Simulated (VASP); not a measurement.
# CoO (P1) in VASP: single point with PBE+U

Aim: the single point of CoO with PBE+U.

Everything below comes from runs of VASP 6.6.1. Logs are shortened: lines on timing, memory, paths and dates and some standing lists are left out, and cuts for length are marked.

### Step 1. The cell of the first run

The typed cell holds 4 atoms: a = 5.217 Å, b = 5.217 Å, c = 5.217 Å, α = 33.56°, β = 33.56°, γ = 33.56°.

### Step 2. Single point, PBE+U, collinear spin, antiferromagnetic start

Contents of INCAR:

```
SYSTEM = CoO
ALGO = Normal ; EDIFF = 1E-6
ENCUT = 600 ; GGA = PE
GGA_COMPAT = .FALSE. ; ISIF = 2
ISMEAR = -1 ; ISPIN = 2
LASPH = .TRUE. ; LCHARG = .FALSE.
LDAU = .TRUE. ; LDAUJ = 0 0
LDAUL = 2 -1 ; LDAUPRINT = 1
LDAUTYPE = 2 ; LDAUU = 3 0
LMAXMIX = 4 ; LORBIT = 11
LREAL = .FALSE. ; LWAVE = .FALSE.
MAGMOM = 0.89 -0.9 0.01 -0.01 ; NBANDS = 27
NELM = 200 ; PREC = Accurate
SIGMA = 0.1
```

Contents of KPOINTS:

```
k-points
0
G
  2 2 2
  0 0 0
```

Contents of POSCAR:

```
CoO
1.0
    4.2600000000      2.1300000000      2.1300000000
    2.1300000000      4.2600000000      2.1300000000
    2.1300000000      2.1300000000      4.2600000000
Co O
2 2
Direct
    0.0079713800     -0.0045823100     -0.0071029600
    0.4981530800      0.4983810100      0.5059268500
    0.2569957900      0.2543701200      0.2425705800
    0.7522955900      0.7535834300      0.7450042400
```

Potentials or basis: VASP PAW PBE potentials, release 64 (Co, O).

Command:

```bash
$ cat potpaw_PBE.64/Co/POTCAR potpaw_PBE.64/O/POTCAR > POTCAR
$ mpirun -np 1 vasp_std > vasp.out
```

OUTCAR:

```text
SYSTEM = CoO
   EDIFF = 1E-6
   ENCUT = 600
   GGA = PE
   ISIF = 2
   ISMEAR = -1
   ISPIN = 2
   LASPH = .TRUE.
   LORBIT = 11
   LREAL = .FALSE.
   NELM = 200
   PREC = Accurate

 ion  position               nearest neighbor table
   1  0.008  0.995  0.993-   3 2.09   3 2.11   3 2.12   4 2.13   4 2.14   4 2.16   2 2.97   2 2.99
                             2 3.00   2 3.02   2 3.04   2 3.06
   2  0.498  0.498  0.506-   3 2.10   4 2.12   4 2.12   3 2.15   3 2.15   4 2.16   1 2.97   1 2.99
                             1 3.00   1 3.02   1 3.04   1 3.06
   3  0.257  0.254  0.243-   1 2.09   2 2.10   1 2.11   1 2.12   2 2.15   2 2.15
   4  0.752  0.754  0.745-   2 2.12   2 2.12   1 2.13   1 2.14   2 2.16   1 2.16

  LATTYP: Found a trigonal (rhomboedric) cell.
 ALAT       =     5.2174131521
 COS(alpha) =     0.8333333333

  Lattice vectors:

 A1 = (   4.2600000000,   2.1300000000,   2.1300000000)
 A2 = (   2.1300000000,   4.2600000000,   2.1300000000)
 A3 = (   2.1300000000,   2.1300000000,   4.2600000000)

Analysis of symmetry for initial positions (statically):
=====================================================================
 Subroutine PRICEL returns:
 Original cell was already a primitive cell.

 Routine SETGRP: Setting up the symmetry group for a
 trigonal (rhombohedral) supercell.

 Subroutine GETGRP returns: Found  1 space group operations
 (whereof  1 operations were pure point group operations)
 out of a pool of 12 trial point group operations.

The static configuration has the point symmetry C_1 .

Analysis of symmetry for dynamics (positions and initial velocities):
=====================================================================
 Subroutine PRICEL returns:
 Original cell was already a primitive cell.

 Routine SETGRP: Setting up the symmetry group for a
 trigonal (rhombohedral) supercell.

 Subroutine GETGRP returns: Found  1 space group operations
 (whereof  1 operations were pure point group operations)
 out of a pool of 12 trial point group operations.

The dynamic configuration has the point symmetry C_1 .

Analysis of structural, dynamic, and magnetic symmetry:
=====================================================================
 Subroutine PRICEL returns:
 Original cell was already a primitive cell.

 Routine SETGRP: Setting up the symmetry group for a
 trigonal (rhombohedral) supercell.

 Subroutine GETGRP returns: Found  1 space group operations
 (whereof  1 operations were pure point group operations)
 out of a pool of 12 trial point group operations.

The overall configuration has the point symmetry C_1 .

 Subroutine INISYM returns: Found  1 space group operations
 (whereof  1 operations are pure point group operations),
 and found     1 'primitive' translations

----------------------------------------------------------------------------------------

                                     Primitive cell

  volume of cell :      38.6544

  direct lattice vectors                    reciprocal lattice vectors
     4.260000000  2.130000000  2.130000000     0.352112676 -0.117370892 -0.117370892
     2.130000000  4.260000000  2.130000000    -0.117370892  0.352112676 -0.117370892
     2.130000000  2.130000000  4.260000000    -0.117370892 -0.117370892  0.352112676

  length of vectors
     5.217413152  5.217413152  5.217413152     0.389275210  0.389275210  0.389275210

  position of ions in fractional coordinates (direct lattice)
     0.007971380  0.995417690  0.992897040
     0.498153080  0.498381010  0.505926850
     0.256995790  0.254370120  0.242570580
[... 132 lines left out ...]
  o =  0.9515  v =  0.0000  0.0000  0.0000  0.0000  0.0000 -0.7510  0.1504  0.2120  0.6026  0.0730      0.0000  0.0000  0.0000  0.0000  0.0000  0.0000  0.0000  0.0000  0.0000  0.0000
  o =  0.9516  v =  0.0000  0.0000  0.0000  0.0000  0.0000  0.2613 -0.7827 -0.0719  0.5214  0.2049      0.0000  0.0000  0.0000  0.0000  0.0000  0.0000  0.0000  0.0000  0.0000  0.0000
  o =  0.9646  v =  0.0722 -0.7463  0.0015  0.6616 -0.0077  0.0000  0.0000  0.0000  0.0000  0.0000      0.0000  0.0000  0.0000  0.0000  0.0000  0.0000  0.0000  0.0000  0.0000  0.0000
  o =  0.9647  v =  0.7899 -0.3622  0.0035 -0.4948 -0.0002  0.0000  0.0000  0.0000  0.0000  0.0000      0.0000  0.0000  0.0000  0.0000  0.0000  0.0000  0.0000  0.0000  0.0000  0.0000
  o =  0.9676  v =  0.6090  0.5584  0.0024  0.5634 -0.0016  0.0000  0.0000  0.0000  0.0000  0.0000      0.0000  0.0000  0.0000  0.0000  0.0000  0.0000  0.0000  0.0000  0.0000  0.0000
  o =  1.0021  v = -0.0039 -0.0001  0.9752  0.0007  0.2212  0.0000  0.0000  0.0000  0.0000  0.0000      0.0000  0.0000  0.0000  0.0000  0.0000  0.0000  0.0000  0.0000  0.0000  0.0000
  o =  1.0028  v =  0.0026 -0.0051 -0.2212  0.0059  0.9752  0.0000  0.0000  0.0000  0.0000  0.0000      0.0000  0.0000  0.0000  0.0000  0.0000  0.0000  0.0000  0.0000  0.0000  0.0000

atom =   2  type =  1  l = 2

 onsite density matrix

spin component  1

  0.6292 -0.2867 -0.1333 -0.2889  0.0013
 -0.2867  0.6250  0.0679 -0.2890 -0.1188
 -0.1333  0.0679  0.2181  0.0650 -0.0004
 -0.2889 -0.2890  0.0650  0.6236  0.1166
  0.0013 -0.1188 -0.0004  0.1166  0.2177

spin component  2

  0.9654  0.0011 -0.0003  0.0010 -0.0001
  0.0011  0.9656  0.0002  0.0010 -0.0002
 -0.0003  0.0002  1.0020  0.0003  0.0001
  0.0010  0.0010  0.0003  0.9654  0.0002
 -0.0001 -0.0002  0.0001  0.0002  1.0014

 occupancies and eigenvectors

  o =  0.0495  v =  0.5743  0.5778 -0.0022  0.5799  0.0015  0.0000  0.0000  0.0000  0.0000  0.0000      0.0000  0.0000  0.0000  0.0000  0.0000  0.0000  0.0000  0.0000  0.0000  0.0000
  o =  0.1798  v =  0.0459 -0.1737  0.2352  0.1310 -0.9462  0.0000  0.0000  0.0000  0.0000  0.0000      0.0000  0.0000  0.0000  0.0000  0.0000  0.0000  0.0000  0.0000  0.0000  0.0000
  o =  0.1820  v =  0.1731 -0.0484  0.9474 -0.1202  0.2361  0.0000  0.0000  0.0000  0.0000  0.0000      0.0000  0.0000  0.0000  0.0000  0.0000  0.0000  0.0000  0.0000  0.0000  0.0000
  o =  0.9511  v = -0.0790 -0.6486  0.0184  0.7241  0.2201  0.0000  0.0000  0.0000  0.0000  0.0000      0.0000  0.0000  0.0000  0.0000  0.0000  0.0000  0.0000  0.0000  0.0000  0.0000
  o =  0.9512  v = -0.7949  0.4614  0.2164  0.3284 -0.0240  0.0000  0.0000  0.0000  0.0000  0.0000      0.0000  0.0000  0.0000  0.0000  0.0000  0.0000  0.0000  0.0000  0.0000  0.0000
  o =  0.9644  v =  0.0000  0.0000  0.0000  0.0000  0.0000  0.8064 -0.5544  0.0127 -0.2053 -0.0010      0.0000  0.0000  0.0000  0.0000  0.0000  0.0000  0.0000  0.0000  0.0000  0.0000
  o =  0.9645  v =  0.0000  0.0000  0.0000  0.0000  0.0000 -0.1873 -0.5691 -0.0044  0.8006 -0.0077      0.0000  0.0000  0.0000  0.0000  0.0000  0.0000  0.0000  0.0000  0.0000  0.0000
  o =  0.9676  v =  0.0000  0.0000  0.0000  0.0000  0.0000 -0.5608 -0.6072  0.0035 -0.5629 -0.0024      0.0000  0.0000  0.0000  0.0000  0.0000  0.0000  0.0000  0.0000  0.0000  0.0000
  o =  1.0014  v =  0.0000  0.0000  0.0000  0.0000  0.0000 -0.0001  0.0077  0.2250 -0.0027 -0.9743      0.0000  0.0000  0.0000  0.0000  0.0000  0.0000  0.0000  0.0000  0.0000  0.0000
  o =  1.0020  v =  0.0000  0.0000  0.0000  0.0000  0.0000  0.0093 -0.0051 -0.9742 -0.0089 -0.2251      0.0000  0.0000  0.0000  0.0000  0.0000  0.0000  0.0000  0.0000  0.0000  0.0000

 number of electron      30.0000001 magnetization      -0.0002369

 Free energy of the ion-electron system (eV)
  ---------------------------------------------------
  ext. energy  EPLUGINS =         0.00000000
  ---------------------------------------------------
  free energy    TOTEN  =       -23.96662119 eV

  energy without entropy =      -23.96656656  energy(sigma->0) =      -23.96659388

 E-fermi :   8.1782     XC(G=0): -12.3203

 val. band max:        7.1494458005   @ k =   0.0000   0.5000   0.5000
 cond. band min:       9.1083675612   @ k =   0.5000   0.5000   0.5000
 fundamental gap:      1.9589217607
 Fermi energy:         8.1781905201

 spin component 1

 k-point     1 :       0.0000    0.0000    0.0000
  band No.  band energies     occupation
      1     -11.8164      1.00000
      2     -10.5218      1.00000
      3      -0.0050      1.00000
      4       1.8883      1.00000
      5       1.8990      1.00000
      6       3.6240      1.00000
[... 229 lines left out ...]
     26      23.8547      0.00000
     27      27.7076      0.00000
 Fermi energy:         8.1781905201

 spin component 2

 k-point     1 :       0.0000    0.0000    0.0000
  band No.  band energies     occupation
      1     -11.8138      1.00000
      2     -10.5230      1.00000
      3       0.0035      1.00000
      4       1.9064      1.00000
      5       1.9244      1.00000
      6       3.5600      1.00000
[... 229 lines left out ...]
     26      23.8664      0.00000
     27      27.7166      0.00000

------------------------ aborting loop because EDIFF is reached ----------------------------------------

  FORCE on cell =-STRESS in cart. coord.  units (eV):
  Direction    XX          YY          ZZ          XY          YZ          ZX
  --------------------------------------------------------------------------------------
  -------------------------------------------------------------------------------------
  Total        0.2687048      0.3072890      0.2867425     -0.9440379     -0.9418936     -0.9386419
  in kB       11.1374850     12.7367566     11.8851290    -39.1292237    -39.0403419    -38.9055628
  external PRESSURE =      11.9197902 kB  Pullay stress =       0.0000000 kB

 VOLUME and BASIS-vectors are now :
 -----------------------------------------------------------------------------
  energy-cutoff  :      600.00
  volume of cell :       38.65
      direct lattice vectors                 reciprocal lattice vectors
     4.260000000  2.130000000  2.130000000     0.352112676 -0.117370892 -0.117370892
     2.130000000  4.260000000  2.130000000    -0.117370892  0.352112676 -0.117370892
     2.130000000  2.130000000  4.260000000    -0.117370892 -0.117370892  0.352112676

 POSITION                                       TOTAL-FORCE (eV/Angst)
 -----------------------------------------------------------------------------------
      4.26907      6.37233      6.36696         0.109200      0.290235      0.192678
      4.26131      4.26179      4.27787        -0.018443     -0.043651     -0.291082
      2.15329      2.14769      2.12256        -0.118942     -0.188769      0.010986
      6.39677      6.39951      6.38124         0.028184     -0.057816      0.087417
 -----------------------------------------------------------------------------------
    total drift:                               -0.000067     -0.000151     -0.000138

  FREE ENERGIE OF THE ION-ELECTRON SYSTEM (eV)
  ---------------------------------------------------
  free  energy   TOTEN  =       -23.9666211899 eV

  energy  without entropy=      -23.9665665608  energy(sigma->0) =      -23.96659388

 total charge

# of ion       s       p       d       tot
------------------------------------------
    1        0.274   0.363   7.193   7.830
    2        0.271   0.356   7.189   7.815
    3        1.537   3.481   0.000   5.019
    4        1.538   3.471   0.000   5.009
--------------------------------------------------
tot          3.620   7.670  14.382  25.672

 magnetization (x)

# of ion       s       p       d       tot
------------------------------------------
    1        0.015   0.000   2.584   2.599
    2       -0.015  -0.000  -2.585  -2.600
    3        0.000   0.005   0.000   0.006
    4        0.000  -0.006   0.000  -0.005
--------------------------------------------------
tot          0.001  -0.000  -0.001  -0.000
```

Run time: 2.9 min. Hardware: 1 thread of Intel Xeon 8481C, shared host; peak memory 0.31 GiB.

What came out:

| Property | Result |
| --- | --- |
| Free energy | -23.9666 eV |
| Pressure | 1.2 GPa |
| Largest force | 0.365 eV/Å |
| Band gap on the k mesh | 1.96 eV |
| Net moment | 0.00 μB per cell |
| Site moments | Co +2.60, -2.60; O +0.01, -0.01 μB |
| Valence electrons inside the program's atomic spheres | Co 7.83, 7.82; O 5.02, 5.01 |

Forces on the atoms (eV/Å):
```
Co   0.109  0.290  0.193
Co  -0.018 -0.044 -0.291
O   -0.119 -0.189  0.011
O    0.028 -0.058  0.087
```

Levels at points of the mesh, in eV from the valence-band top:
Spin up:
| k point | band 12 | band 13 | band 14 | band 15 | band 16 | band 17 | band 18 | band 19 |
| --- | --- | --- | --- | --- | --- | --- | --- | --- |
| (0.00, 0.00, 0.00) | -1.41 | -1.41 | -1.14 | -1.12 | 2.11 | 2.24 | 3.45 | 3.45 |
| (0.50, 0.00, 0.00) | -1.15 | -1.09 | -0.67 | -0.36 | 2.46 | 3.22 | 3.28 | 7.96 |
| (0.00, 0.50, 0.00) | -1.16 | -1.09 | -0.67 | -0.36 | 2.46 | 3.21 | 3.29 | 7.95 |
| (0.00, 0.00, 0.50) | -1.18 | -1.08 | -0.68 | -0.35 | 2.46 | 3.22 | 3.28 | 7.93 |
| (0.50, 0.50, 0.00) | -1.52 | -1.01 | -0.84 | 0.00 | 2.47 | 3.50 | 3.66 | 6.09 |
| (0.50, 0.00, 0.50) | -1.52 | -1.01 | -0.83 | -0.01 | 2.47 | 3.50 | 3.66 | 6.09 |
| (0.00, 0.50, 0.50) | -1.52 | -1.00 | -0.83 | -0.03 | 2.47 | 3.51 | 3.66 | 6.09 |
| (0.50, 0.50, 0.50) | -1.32 | -1.31 | -0.34 | -0.32 | 1.96 | 3.21 | 3.22 | 4.77 |
Spin down:
| k point | band 12 | band 13 | band 14 | band 15 | band 16 | band 17 | band 18 | band 19 |
| --- | --- | --- | --- | --- | --- | --- | --- | --- |
| (0.00, 0.00, 0.00) | -1.44 | -1.43 | -1.14 | -1.12 | 2.14 | 2.27 | 3.52 | 3.53 |
| (0.50, 0.00, 0.00) | -1.23 | -1.04 | -0.74 | -0.31 | 2.49 | 3.28 | 3.34 | 7.91 |
| (0.00, 0.50, 0.00) | -1.21 | -1.04 | -0.76 | -0.32 | 2.49 | 3.28 | 3.34 | 7.93 |
| (0.00, 0.00, 0.50) | -1.21 | -1.03 | -0.75 | -0.32 | 2.49 | 3.29 | 3.35 | 7.94 |
| (0.50, 0.50, 0.00) | -1.55 | -1.02 | -0.81 | -0.02 | 2.50 | 3.57 | 3.71 | 6.09 |
| (0.50, 0.00, 0.50) | -1.55 | -1.03 | -0.81 | -0.01 | 2.50 | 3.56 | 3.71 | 6.09 |
| (0.00, 0.50, 0.50) | -1.55 | -1.03 | -0.81 | 0.00 | 2.50 | 3.56 | 3.71 | 6.09 |
| (0.50, 0.50, 0.50) | -1.28 | -1.28 | -0.40 | -0.38 | 2.02 | 3.30 | 3.31 | 4.71 |

Eigenvalues of the final occupation matrices:
```tsv
site	spin	trace	eigenvalues
site 1 d	1	4.90	0.96 0.96 0.97 1.00 1.00
site 1 d	2	2.32	0.05 0.18 0.18 0.95 0.95
site 2 d	1	2.31	0.05 0.18 0.18 0.95 0.95
site 2 d	2	4.90	0.96 0.96 0.97 1.00 1.00
```

Caveat: the k points lie up to 1.22 Å⁻¹ apart, too coarse for converged energies, forces and pressures. A k mesh can miss the band edges.
